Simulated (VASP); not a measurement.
# TiO2 in VASP: further runs

The runs below take TiO2 through single point, with PBE+D3(BJ).

Everything below comes from runs of VASP 6.6.1. Logs are shortened: lines on timing, memory, paths and dates and some standing lists are left out, and cuts for length are marked.

## Step 1: The cell of the first run

The cell holds a slab with vacuum, 3 atoms: a = 2.698 Å, b = 2.698 Å, c = 32.000 Å, α = 90.00°, β = 90.00°, γ = 120.00°.

## Step 2: Single point, PBE+D3(BJ)

INCAR

```
PREC     = Accurate       # precision mode
ENCUT    = 520            # plane-wave cutoff, eV
EDIFF    = 1E-6           # SCF threshold, eV
ISMEAR   = 0              # smearing method
SIGMA    = 0.02           # smearing width, eV
LREAL    = False          # projectors in reciprocal space
LASPH    = True           # aspherical terms in the spheres
NELM     = 120            # most SCF steps
ALGO     = Normal         # electronic algorithm
ISIF     = 2              # what is computed and relaxed
LWAVE    = False          # write WAVECAR
LCHARG   = True           # write CHGCAR
LDIPOL   = True         
IDIPOL   = 3            
DIPOL    = 0.5 0.5 0.500
GGA      = PE             # functional
IVDW     = 12             # dispersion correction
LELF     = True           # ELF
LVHAR    = True         
LVACPOTAV= True         
NBANDS   = 19             # bands
GGA_COMPAT= False        
NELMDL   = -8
```

KPOINTS

```
Automatic mesh
0
Gamma
  12 12 1
```

POSCAR

```
TiO2
1.0
    2.6980000000      0.0000000000      0.0000000000
   -1.3490000000      2.3365365394      0.0000000000
    0.0000000000      0.0000000000     32.0000000000
Ti O
1 2
Direct
    0.0000000000      0.0000000000      0.5000000000
    0.3333333333      0.6666666667      0.5370625000
    0.3333333333      0.6666666667      0.4629375000
```

Potentials or basis: VASP PAW PBE potentials, release 64 (Ti_sv, O).

Launch:

```bash
cat potpaw_PBE.64/Ti_sv/POTCAR potpaw_PBE.64/O/POTCAR > POTCAR
mpirun -np 1 vasp_std > vasp.out
```

OUTCAR:

```text
PREC = Accurate
   ENCUT = 520
   EDIFF = 1E-6
   ISMEAR = 0
   LREAL = False
   LASPH = True
   NELM = 120
   ISIF = 2
   GGA = PE
   IVDW = 12
   NELMDL = -8
 IVDW          = 12

 ion  position               nearest neighbor table
   1  0.000  0.000  0.500-   2 1.96   3 1.96   2 1.96   3 1.96   2 1.96   3 1.96
   2  0.333  0.667  0.537-   1 1.96   1 1.96   1 1.96
   3  0.333  0.667  0.463-   1 1.96   1 1.96   1 1.96

  LATTYP: Found a hexagonal cell.
 ALAT       =     2.6980000000
 C/A-ratio  =    11.8606375093

  Lattice vectors:

 A1 = (   2.6980000000,   0.0000000000,   0.0000000000)
 A2 = (  -1.3490000000,   2.3365365394,   0.0000000000)
 A3 = (   0.0000000000,   0.0000000000,  32.0000000000)

Analysis of symmetry for initial positions (statically):
=====================================================================
 Subroutine PRICEL returns:
 Original cell was already a primitive cell.

 Routine SETGRP: Setting up the symmetry group for a
 hexagonal supercell.

 Subroutine GETGRP returns: Found 12 space group operations
 (whereof 12 operations were pure point group operations)
 out of a pool of 24 trial point group operations.

The static configuration has the point symmetry D_3h.

Analysis of symmetry for dynamics (positions and initial velocities):
=====================================================================
 Subroutine PRICEL returns:
 Original cell was already a primitive cell.

 Routine SETGRP: Setting up the symmetry group for a
 hexagonal supercell.

 Subroutine GETGRP returns: Found 12 space group operations
 (whereof 12 operations were pure point group operations)
 out of a pool of 24 trial point group operations.

The dynamic configuration has the point symmetry D_3h.

 Subroutine INISYM returns: Found 12 space group operations
 (whereof 12 operations are pure point group operations),
 and found     1 'primitive' translations

----------------------------------------------------------------------------------------

                                     Primitive cell

  volume of cell :     201.7272

  direct lattice vectors                    reciprocal lattice vectors
     2.698000000  0.000000000  0.000000000     0.370644922  0.213991946  0.000000000
    -1.349000000  2.336536539  0.000000000     0.000000000  0.427983891  0.000000000
     0.000000000  0.000000000 32.000000000     0.000000000  0.000000000  0.031250000

  length of vectors
     2.698000000  2.698000000 32.000000000     0.427983891  0.427983891  0.031250000

  position of ions in fractional coordinates (direct lattice)
     0.000000000  0.000000000  0.500000000
     0.333333333  0.666666667  0.537062500
     0.333333333  0.666666667  0.462937500

  ion indices of the primitive-cell ions
   primitive index   ion index
                 1           1
                 2           2
                 3           3

----------------------------------------------------------------------------------------

 KPOINTS: Automatic mesh

Automatic generation of k-mesh.
 Grid dimensions read from file:
 generate k-points for:   12   12    1

 Generating k-lattice:

  Cartesian coordinates                     Fractional coordinates (reciprocal lattice)
     0.030887077  0.017832662  0.000000000     0.083333333 -0.000000000  0.000000000
     0.000000000  0.035665324  0.000000000     0.000000000  0.083333333  0.000000000
     0.000000000  0.000000000  0.031250000     0.000000000  0.000000000  1.000000000

  Length of vectors
     0.035665324  0.035665324  0.031250000

  Shift w.r.t. Gamma in fractional coordinates (k-lattice)
     0.000000000  0.000000000  0.000000000

 Subroutine IBZKPT returns following result:
 ===========================================

 Found     19 irreducible k-points:

 Following reciprocal coordinates:
            Coordinates               Weight
  0.000000  0.000000  0.000000      1.000000
  0.083333  0.000000  0.000000      6.000000
  0.166667  0.000000  0.000000      6.000000
  0.250000  0.000000  0.000000      6.000000
  0.333333  0.000000  0.000000      6.000000
  0.416667  0.000000  0.000000      6.000000
[... 11 lines left out ...]
  0.333333  0.250000  0.000000     12.000000
  0.333333  0.333333  0.000000      2.000000
   k-points           NKPTS =     19   k-points in BZ     NKDIM =     19   number of bands    NBANDS=     19
   number of dos      NEDOS =    301   number of ions     NIONS =      3
   total plane-waves  NPLWV =  96000
   dimension x,y,z NGX =    20 NGY =   20 NGZ =  240
   dimension x,y,z NGXF=    40 NGYF=   40 NGZF=  480
   ions per type =               1   2
   NGX,Y,Z   is equivalent  to a cutoff of  12.32, 12.32, 12.47 a.u.
   NGXF,Y,Z  is equivalent  to a cutoff of  24.65, 24.65, 24.94 a.u.
 SYSTEM =  unknown system
   PREC   = accura    normal or accurate (medium, high low for compatibility)
   ISTART =      0    job   : 0-new  1-cont  2-samecut
   ICHARG =      2    charge: 1-file 2-atom 10-const
   ISPIN  =      1    spin polarized calculation?
   LNONCOLLINEAR =      F non collinear calculations
   LSORBIT =      F    spin-orbit coupling
   LASPH  =      T    aspherical Exc in radial PAW
   ENCUT  =  520.0 eV  38.22 Ry    6.18 a.u.   5.02  5.02 59.50*2*pi/ulx,y,z
   NELM   =    120;   NELMIN=  2; NELMDL= -8     # of ELM steps
   EDIFF  = 0.1E-05   stopping-criterion for ELM
   LREAL  =      F    real-space projection
   EDIFFG = 0.1E-04   stopping-criterion for IOM
   NSW    =      0    number of steps for IOM
   IBRION =     -1    ionic relax: 0-MD 1-quasi-New 2-CG
   NFREE  =      0    steps in history (QN), initial steepest desc. (CG)
   ISIF   =      2    stress and relaxation
   ISYM   =      2    0-nonsym 1-usesym 2-fastsym
   POTIM  = 0.5000    time-step for ionic-motion
   TEBEG  =    0.0;   TEEND  =   0.0 temperature during run
   PSTRESS=    0.0 pullay stress
   NELECT =      24.0000    total number of electrons
   NUPDOWN=      -1.0000    fix difference up-down
   EMIN   =  10.00;   EMAX   =-10.00  energy-range for DOS
   EFERMI =   0.00;   METHOD = LEGACY
   ISMEAR =     0;   SIGMA  =   0.02  broadening in eV -4-tet -1-fermi 0-gaus
   EFERMI_NEDOS =   21; number of points for ismear=-14 and -15
   IALGO  =     38    algorithm
   IMIX   =      4    mixing-type and parameters
     AMIX     =   0.40;   BMIX     =  1.00
     AMIX_MAG =   1.60;   BMIX_MAG =  1.00
  volume/ion in A,a.u.               =      67.24       453.77
  Fermi-wavevector in a.u.,A,eV,Ry     =   0.805175  1.521561  8.820755  0.648307
  Thomas-Fermi vector in A             =   1.913371
   LORBIT       =      0    0 simple, 1 ext, 2 COOP (PROOUT), +10 PAW based schemes
   GGA     = PE    functional components
   LHFCALC =     F    Hartree Fock is set to
   AEXX    =    0.0000 exact exchange contribution
   IVDW    =    12    specifies the selected vdW correction
   LEPSILON=     F    determine dielectric tensor
   LRPA    =     F    only Hartree local field effects (RPA)
 non-spin polarized calculation
 Gauss-broadening in eV      SIGMA  =   0.02
  energy-cutoff  :      520.00
  volume of cell :      201.73
 maximum number of plane-waves:      5505
 NGX is ok and might be reduce to    20
   NGX =  9   NGY =  9   NGZ =119

 dipolmoment           0.000000      0.000000      0.000000 electrons x Angstroem

 number of electron      23.9999986 magnetization

 dipolmoment           0.000000      0.000000     -0.000000 electrons x Angstroem

 Free energy of the ion-electron system (eV)
  ---------------------------------------------------
  ext. energy  EPLUGINS =         0.00000000
  ---------------------------------------------------
  free energy    TOTEN  =       -24.58415109 eV

  energy without entropy =      -24.58415109  energy(sigma->0) =      -24.58415109

 E-fermi :  -6.9025     XC(G=0):  -2.0332

 val. band max:       -7.1316365660   @ k =   0.1667   0.1667   0.0000
 cond. band min:      -5.5794030877   @ k =   0.2500   0.1667   0.0000
 fundamental gap:      1.5522334783
 Fermi energy:        -6.9024544634

 k-point     1 :       0.0000    0.0000    0.0000
  band No.  band energies     occupation
      1     -63.1851      2.00000
      2     -39.4329      2.00000
      3     -38.9550      2.00000
      4     -38.9550      2.00000
      5     -24.9080      2.00000
      6     -23.1596      2.00000
[... 11 lines left out ...]
     18       1.0036      0.00000
     19       1.7055      0.00000

 k-point     2 :       0.0833    0.0000    0.0000
  band No.  band energies     occupation
      1     -63.1708      2.00000
      2     -39.4105      2.00000
      3     -39.0446      2.00000
      4     -38.9722      2.00000
      5     -24.8037      2.00000
      6     -23.1700      2.00000
[... 11 lines left out ...]
     18       1.3291      0.00000
     19       1.8983      0.00000

 k-point     3 :       0.1667    0.0000    0.0000
  band No.  band energies     occupation
      1     -63.1315      2.00000
      2     -39.3487      2.00000
      3     -39.2839      2.00000
      4     -39.0188      2.00000
      5     -24.5230      2.00000
      6     -23.1990      2.00000
[... 11 lines left out ...]
     18       2.0983      0.00000
     19       2.4605      0.00000

 k-point     4 :       0.2500    0.0000    0.0000
  band No.  band energies     occupation
      1     -63.0774      2.00000
      2     -39.5993      2.00000
      3     -39.2632      2.00000
      4     -39.0817      2.00000
      5     -24.1483      2.00000
      6     -23.2406      2.00000
[... 297 lines left out ...]
     18       6.3733      0.00000
     19       6.8762      0.00000

 k-point    18 :       0.3333    0.2500    0.0000
  band No.  band energies     occupation
      1     -62.9472      2.00000
      2     -39.9967      2.00000
      3     -39.5656      2.00000
      4     -39.0562      2.00000
      5     -23.3111      2.00000
      6     -23.2686      2.00000
[... 11 lines left out ...]
     18       7.1344      0.00000
     19       8.1298      0.00000

 k-point    19 :       0.3333    0.3333    0.0000
  band No.  band energies     occupation
      1     -62.9398      2.00000
      2     -39.9296      2.00000
      3     -39.6854      2.00000
      4     -39.0444      2.00000
      5     -23.3097      2.00000
      6     -23.2169      2.00000
[... 11 lines left out ...]
     18       7.2898      0.00000
     19       9.3519      0.00000

------------------------ aborting loop because EDIFF is reached ----------------------------------------

 Edisp (eV)   -0.48915

 E8    (eV) :    -0.2058

  FORCE on cell =-STRESS in cart. coord.  units (eV):
  Direction    XX          YY          ZZ          XY          YZ          ZX
  --------------------------------------------------------------------------------------
  -------------------------------------------------------------------------------------
  Total       7.16052     7.16052    -1.81369     0.00000     0.00000     0.00000
  in kB      56.87101    56.87101   -14.40490     0.00000     0.00000     0.00000
  external pressure =       33.11 kB  Pullay stress =        0.00 kB

 VOLUME and BASIS-vectors are now :
 -----------------------------------------------------------------------------
  energy-cutoff  :      520.00
  volume of cell :      201.73
      direct lattice vectors                 reciprocal lattice vectors
     2.698000000  0.000000000  0.000000000     0.370644922  0.213991946  0.000000000
    -1.349000000  2.336536539  0.000000000     0.000000000  0.427983891  0.000000000
     0.000000000  0.000000000 32.000000000     0.000000000  0.000000000  0.031250000

 POSITION                                       TOTAL-FORCE (eV/Angst)
 -----------------------------------------------------------------------------------
      0.00000      0.00000     16.00000         0.000000     -0.000000      0.000000
     -0.00000      1.55769     17.18600        -0.000000      0.000000     -0.743131
     -0.00000      1.55769     14.81400        -0.000000      0.000000      0.743131
 -----------------------------------------------------------------------------------
    total drift:                               -0.000000      0.000000     -0.000000

  FREE ENERGIE OF THE ION-ELECTRON SYSTEM (eV)
  ---------------------------------------------------
  free  energy   TOTEN  =       -25.0733060644 eV

  energy  without entropy=      -25.0733060644  energy(sigma->0) =      -25.07330606

 vacuum level on the upper side and lower side of the slab         1.986         1.986
```

It took 2.3 min on 1 thread of Intel Xeon 8481C, shared host; peak memory 0.31 GiB.

Results:

```yaml
Free_energy: -25.0733 eV
Largest_force: 0.743 eV/Å
Band_gap_on_the_k_mesh: 1.55 eV (least direct gap 1.69 eV)
Dispersion_energy_per_atom: -0.163 eV
```

Forces in eV/Å, atoms in the order of the input:
```
Ti   0.000  0.000  0.000
O    0.000  0.000 -0.743
O    0.000  0.000  0.743
```

Levels at points of the mesh, in eV from the valence-band top:
| k point | band 8 | band 9 | band 10 | band 11 | band 12 | band 13 | band 14 | band 15 | band 16 | band 17 |
| --- | --- | --- | --- | --- | --- | --- | --- | --- | --- | --- |
| (0.00, 0.00, 0.00) | -2.12 | -2.12 | -0.87 | -0.87 | -0.47 | 3.32 | 4.74 | 4.74 | 5.24 | 5.24 |
| (0.50, 0.00, 0.00) | -3.43 | -2.85 | -2.41 | -0.72 | -0.39 | 2.01 | 5.13 | 5.32 | 6.18 | 6.83 |

(Part 1 of 2 ends here.)
